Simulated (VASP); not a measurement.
Set up this calculation in VASP 6.6.1, as the native input.

- Task: single point
- Functional: PBE
- Potentials or basis: VASP PAW PBE potentials, release 64 (Pb_d, O)
- Cutoff: 520 eV
- k mesh: 8 × 8 × 6
- Occupations: gaussian, width 0.02 eV
- Spin: no spin polarisation
- Dipole correction: no
- Further INCAR settings: ALGO = Normal; EDIFF = 1e-06; NBANDS = 28

The structure of PbO lies in POSCAR:

```
PbO
1.0
    3.9934474538      0.0000000000      0.0000000000
    0.0000000000      4.1183498325      0.0000000000
    0.0000000000      0.0000000000      5.6360995768
Pb O
2 2
Direct
    0.0000000000      0.0000000000      0.2888226162
    0.5000000000      0.5000000000      0.7111773838
    0.0000000000      0.5000000000      0.4939887048
    0.5000000000      0.0000000000      0.5060112952
```

The input as run:

INCAR

```
PREC = Accurate
ENCUT = 520
EDIFF = 1E-6
ISMEAR = 0
SIGMA = 0.02
LREAL = False
LASPH = True
NELM = 80
ALGO = Normal
ISIF = 2
LWAVE = False
LCHARG = True
GGA = PE
LELF = True
LVHAR = True
NBANDS = 28
```

KPOINTS

```
Automatic mesh
0
Gamma
  8 8 6
```

Potentials or basis: VASP PAW PBE potentials, release 64 (Pb_d, O).

Launch:

```sh
$ cat potpaw_PBE.64/Pb_d/POTCAR potpaw_PBE.64/O/POTCAR > POTCAR
$ mpirun -np 1 vasp_std > vasp.out
```

It gave:

```yaml
Pressure: 0.1 GPa
Largest_force: 0.037 eV/Å
Band_gap_on_the_k_mesh: 1.81 eV (least direct gap 1.90 eV)
```

Caveat: spin-orbit coupling is left out, which moves the levels of the heavy elements.

It took 2.1 min on 1 thread of Intel(R) Xeon(R) Platinum 8559C (Emerald Rapids), with other jobs on the host, peak memory 0.34 GiB.
